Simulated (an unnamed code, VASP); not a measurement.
**La2O3: VASP beside the unnamed code**

```
CELL_PARAMETERS angstrom
11.82172 0.00000 0.00000
-5.91086 10.23791 0.00000
0.00000 0.00000 6.18786
ATOMIC_POSITIONS crystal
La 0.22222 0.11111 0.75263
La 0.11111 0.22222 0.24737
La 0.22222 0.44444 0.75263
La 0.11111 0.55556 0.24737
La 0.22222 0.77778 0.75263
La 0.11111 0.88889 0.24737
La 0.55556 0.11111 0.75263
La 0.44444 0.22222 0.24737
La 0.55556 0.44444 0.75263
La 0.44444 0.55556 0.24737
La 0.55556 0.77778 0.75263
La 0.44444 0.88889 0.24737
La 0.88889 0.11111 0.75263
La 0.77778 0.22222 0.24737
La 0.88889 0.44444 0.75263
La 0.77778 0.55556 0.24737
La 0.88889 0.77778 0.75263
La 0.77778 0.88889 0.24737
O 0.22222 0.11111 0.35469
O 0.11111 0.22222 0.64531
O 0.00000 0.00000 0.00000
O 0.22222 0.44444 0.35469
O 0.11111 0.55556 0.64531
O 0.00000 0.33333 0.00000
O 0.22222 0.77778 0.35469
O 0.11111 0.88889 0.64531
O 0.00000 0.66667 0.00000
O 0.55556 0.11111 0.35469
O 0.44444 0.22222 0.64531
O 0.33333 0.00000 0.00000
O 0.55556 0.44444 0.35469
O 0.44444 0.55556 0.64531
O 0.33333 0.33333 0.00000
O 0.55556 0.77778 0.35469
O 0.44444 0.88889 0.64531
O 0.33333 0.66667 0.00000
O 0.88889 0.11111 0.35469
O 0.77778 0.22222 0.64531
O 0.66667 0.00000 0.00000
O 0.88889 0.44444 0.35469
O 0.77778 0.55556 0.64531
O 0.66667 0.33333 0.00000
O 0.88889 0.77778 0.35469
O 0.77778 0.88889 0.64531
O 0.66667 0.66667 0.00000
```

Alike in both runs: functional PBE; k mesh 1 × 1 × 2; no spin polarisation.

The unnamed code relaxed the structure, and its values are those at the end. VASP's run is a single point on that final structure, the one shown.

```csv
,VASP,unnamed code
version,VASP 6.6.1,unnamed code
potentials or method,"VASP PAW PBE potentials, release 64 (La, O)",plane-wave PAW DFT
plane-wave cutoff (eV),600,420
occupations,"gaussian, width 0.01 eV",fixed
valence electrons in the cell,360,360
```

```tsv
	VASP	unnamed code	unnamed code less VASP
gap on the k mesh at the Fermi level (eV)	3.93	3.92	-0.007
rms of the force components (eV/Å)	0.016	0.011	-0.0055
```

The k mesh is coarse, so the values compare programs but aren't converged. Neither program's run includes spin-orbit coupling.

Run times:

- unnamed code: 12 s of wall time on 8 threads of an Arm Neoverse V1, started by `dft run input.yaml --threads 8 --pin off --max-ram 19783MiB --backend cpu --events-out ev --progress --plain --runs-dir out`.

Each time is that of a single run on a shared host, so it is rough. The unnamed code's time covers its whole relaxation, of 2 steps. The unnamed code was a development build. These times show the scale of the cost.
